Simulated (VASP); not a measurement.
Crystal: Al2GaP3.

```
Al Ga P
1.0
     5.71941    0.00000    0.00000
    -2.85970    4.95315    0.00000
     0.00000    0.00000    3.80619
Al Ga P
2 1 3
Direct
  0.66667 0.33333 0.00000
  0.33333 0.66667 0.00000
  0.00000 0.00000 0.00000
  0.00000 0.50000 0.50000
  0.50000 0.00000 0.50000
  0.50000 0.50000 0.50000
```

The cell was generated, and may not be a known phase.

- Program: VASP 6.6.1
- Task: relaxation of cell and atoms
- Functional: PBE
- Potentials or basis: VASP PAW PBE potentials, release 64 (Al, Ga_d, P)
- Cutoff: 500 eV
- k mesh: 3 × 3 × 4
- Occupations: gaussian, width 0.2 eV
- Spin: no spin polarisation

At the start: pressure 3.3 GPa; volume 17.97 Å³/atom.

Q: How do energy, volume and symmetry change on relaxing?

A: Over 16 steps the energy falls by 236.2 meV/atom and the volume is 20.21 Å³/atom (+12.5 %); space group P6/mmm (No. 191, to 0.1 Å) before and after.

Step by step:
```csv
step,energy change (eV),largest force (eV/Å),pressure (GPa),volume (Å³)
1,0.0000,0.0000,3.30,107.83
2,-0.2895,0.0000,-0.08,113.61
3,-0.5669,0.0000,-6.35,131.05
4,-0.6048,0.0000,-4.95,125.36
5,-0.7409,0.0000,-4.56,125.42
6,-0.8382,0.0000,-3.74,125.32
7,-0.8517,0.0000,-3.43,125.23
8,-0.8845,0.0000,-2.88,124.99
9,-1.0857,0.0000,-2.16,124.19
10,-1.2922,0.0000,0.83,121.30
11,-1.3943,0.0000,-1.19,122.97
12,-1.4112,0.0000,-0.54,122.36
13,-1.4138,0.0000,-0.77,122.56
14,-1.4155,0.0000,-0.24,121.43
15,-1.4158,0.0000,-0.39,121.73
16,-1.4172,0.0000,-0.10,121.27
```

Final structure:
```yaml
crystal:
  lattice:
    - [6.90581, 0.00000, 0.00000]
    - [-3.45290, 5.98061, 0.00000]
    - [0.00000, 0.00000, 2.93630]
  atoms:
    - { symbol: Al, position: [0.66667, 0.33333, 0.00000] }
    - { symbol: Al, position: [0.33333, 0.66667, 0.00000] }
    - { symbol: Ga, position: [0.00000, 0.00000, 0.00000] }
    - { symbol: P, position: [0.00000, 0.50000, 0.50000] }
    - { symbol: P, position: [0.50000, 0.00000, 0.50000] }
    - { symbol: P, position: [0.50000, 0.50000, 0.50000] }
```

Caveat: the k points lie up to 0.53 Å⁻¹ apart in the final cell, too coarse for converged energies and pressures of a metal; a cell axis changed by over 15 % at a fixed basis, so the end point is rough.

The PBE cell relaxation behind this (6 atoms in its input) took 3.8 min on one MPI rank of Intel Xeon 8481C. Command: `mpirun -np 1 vasp_std > vasp.out`. The host was shared with other jobs, which can slow a run.
